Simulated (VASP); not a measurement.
Runs of VASP 6.6.1 on Rb. The structure is that of space group Fm-3m (No. 225), or close to it. The cells are those of the table. 

| cell | gap on the mesh (eV) | pressure (GPa) |
| --- | --- | --- |
| a = 5.187, b = 5.187, c = 5.070 Å, angles 60.7, 60.7, 58.5°, 1 atom | none | (a) |
| a = 5.109, b = 5.109, c = 5.070 Å, angles 60.3, 60.3, 59.5°, 1 atom | none | -0.2 |
| a = 4.993 Å, angles 60.0°, 1 atom | none | 0.0 |
| a = 5.032, b = 5.032, c = 4.993 Å, angles 60.3, 60.3, 59.5°, 1 atom | none | -0.1 |
| a = 5.032, b = 5.032, c = 5.070 Å, angles 59.7, 59.7, 60.5°, 1 atom | none | -0.1 |
| a = 5.109, b = 5.109, c = 5.148 Å, angles 59.8, 59.8, 60.5°, 1 atom | none | -0.2 |
| a = 5.110, b = 5.110, c = 4.993 Å, angles 60.8, 60.8, 58.5°, 1 atom | none | -0.2 |
| a = 5.302 Å, angles 60.0°, 1 atom | none | -0.4 |
| a = 5.071, b = 5.071, c = 4.993 Å, angles 60.5, 60.5, 59.0°, 1 atom | none | -0.1 |

Alike in all rows: task single point; level PBEsol; potentials or basis VASP PAW PBE potentials, release 64 (Rb_sv); no spin polarisation; k mesh 12 × 12 × 12; cutoff (eV) 520; smearing gaussian 0.15 eV.

Fill in the values left out.

(a) -0.3.

Caveats: the PAW data sets were made with another functional, which shifts forces and pressure a little.

A k mesh can miss the band edges, and the runs leave out spin-orbit coupling on Rb.

A gap of «none» marks levels without a gap at the run's occupations.

Run times: 9 timed runs behind this (PBEsol single point) took 46 s to 2.7 min of wall time each (median 2 min), on one MPI rank of Intel Xeon Platinum 8488C (Sapphire Rapids). Launch command: `mpirun -np 1 vasp_std > vasp.out`. The hosts were shared, so the times are rough.
